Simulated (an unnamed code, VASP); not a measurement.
**AgBr in VASP and in the unnamed code**

Contents of INCAR:

```
SYSTEM = AgBr
  ALGO = Normal
  EDIFF = 1E-8
  ENCUT = 400
  GGA = PE
  GGA_COMPAT = .FALSE.
  ISIF = 2
  ISMEAR = -1
  LASPH = .TRUE.
  LCHARG = .FALSE.
  LEFG = .TRUE.
  LREAL = .FALSE.
  LWAVE = .FALSE.
  NBANDS = 16
  NELM = 120
  PREC = Accurate
  SIGMA = 0.02
```

File KPOINTS:

```
k-points
0
G
  7 7 7
  0 0 0
```

File POSCAR:

```
AgBr
1.0
    0.0000000000      2.8617963323      2.8617963323
    2.8617963323      0.0000000000      2.8617963323
    2.8617963323      2.8617963323      0.0000000000
Ag Br
1 1
Direct
    0.5000000000      0.5000000000      0.5000000000
    0.0000000000      0.0000000000      0.0000000000
```

Input for the unnamed code:

```yaml
crystal:
  lattice:
    - [0.0, 2.8617963323, 2.8617963323]
    - [2.8617963323, 0.0, 2.8617963323]
    - [2.8617963323, 2.8617963323, 0.0]
  atoms:
    - { symbol: Ag, position: [0.5, 0.5, 0.5] }
    - { symbol: Br, position: [0.0, 0.0, 0.0] }
kpoints:
  mp_grid: { grid: [7, 7, 7] }
scf:
  occupations: { method: fermi_dirac, width: 0.02 }
hamiltonian:
  xc: pbe
  pseudopotentials: { kind: paw }
output:
  forces: true
  stress: true
  eigenvalues: true
  efg: { contact_densities: true }
```

Change from the starting cell: volume scaled by 0.975, PAW files.

Alike in both runs: task electric field gradients; functional PBE; k mesh 7 × 7 × 7; occupations fermi-dirac, width 0.02 eV; no spin polarisation.

|  | VASP | unnamed code |
| --- | --- | --- |
| version | VASP 6.6.1 | unnamed code |
| potentials or method | VASP PAW PBE potentials, release 64 (Ag, Br) | PAW with the unnamed code's default frozen-core files, scalar-relativistic |
| plane-wave cutoff (eV) | 400 | 420 |
| valence electrons in the cell | 18 | 26 |

The unnamed code gave:

```
gap on the k mesh at the Fermi level (eV) : 0.75
pressure (GPa)                            : 2.8
```

Task: What did VASP give for the same quantities?

Result: gap on the k mesh at the Fermi level (eV): 0.74; pressure (GPa): 2.5.

VASP's potentials hold 18 valence electrons a cell and the unnamed code's 26, so a difference there can come from the potentials and not from the codes.

Cost of the runs:

|  | VASP | unnamed code |
| --- | --- | --- |
| wall time | not given | 2.9 s |
| run on | 1 core | 1 thread |
| processor | Intel Xeon 6975P-C (Granite Rapids) | Arm Neoverse V1 |
| launch command | `mpirun -np 1 vasp_std > vasp.out` | `dft run input.yaml --threads 1 --pin off --max-ram 2048MiB --backend cpu --events-out ev --progress --plain --runs-dir out` |

Each time is that of a single run on a host shared with other jobs, which can slow it. A time includes anything else that the run computed. The unnamed code was a development build. These times show the scale of the cost.
